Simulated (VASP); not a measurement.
Write the native input for VASP 6.6.1 that does the following.

```yaml
Task: relaxation of cell and atoms
Functional: PBEsol
Potentials_or_basis: VASP PAW PBE potentials, release 64 (H, Cl)
Cutoff: 500 eV
k_mesh: 16 × 16 × 16
Occupations: gaussian, width 0.1 eV
Spin: no spin polarisation
Dipole_correction: no
Further_INCAR_settings: ALGO = Normal; EDIFF = 1e-07; IBRION = 2; EDIFFG = -0.005; NSW = 100; ISIF = 3
```

The structure of HCl lies in POSCAR:

```
HCl
1.0
    0.0000000000      2.2280526405      2.2280526405
    2.2280526405      0.0000000000      2.2280526405
    2.2280526405      2.2280526405      0.0000000000
H Cl
1 1
Direct
    0.0000000000      0.0000000000      0.0000000000
    0.5000000000      0.5000000000      0.5000000000
```

The input as run:

INCAR

```
SYSTEM = HCl
PREC = Accurate
ENCUT = 500
EDIFF = 1E-7
ISMEAR = 0
SIGMA = 0.1
LREAL = .False.
LASPH = .True.
NELM = 120
ALGO = Normal
ISIF = 3
LWAVE = .False.
LCHARG = .False.
GGA = PS
IBRION = 2
NSW = 100
EDIFFG = -0.005
GGA_COMPAT = .False.
NELMIN = 4
```

KPOINTS

```
Automatic mesh
0
Gamma
  16 16 16
  0 0 0
```

Potentials or basis: VASP PAW PBE potentials, release 64 (H, Cl).

Command:

```sh
$ cat potpaw_PBE.64/H/POTCAR potpaw_PBE.64/Cl/POTCAR > POTCAR
$ mpirun -np 1 vasp_std > vasp.out
```

It gave:

```yaml
Relaxed_volume: 10.94 Å³/atom
Relaxed_cell: a = 3.139 Å, b = 3.139 Å, c = 3.139 Å, α = 60.00°, β = 60.00°, γ = 60.00°
Space_group_after_relaxing_to_0.1_Å: Fm-3m (No. 225)
Energy_gained_by_relaxing: 0.3 meV/atom
Ionic_steps: 3
Pressure_after_relaxing: 0.0 GPa
Band_gap_on_the_k_mesh: zero (bands 4 and 5 overlap by 1.45 eV)
```

Caveat: the PAW data sets were made with another functional, which shifts forces and pressure a little.

It took 23 s on 1 thread of Intel Xeon 8481C, on a shared host, peak memory 0.15 GiB.
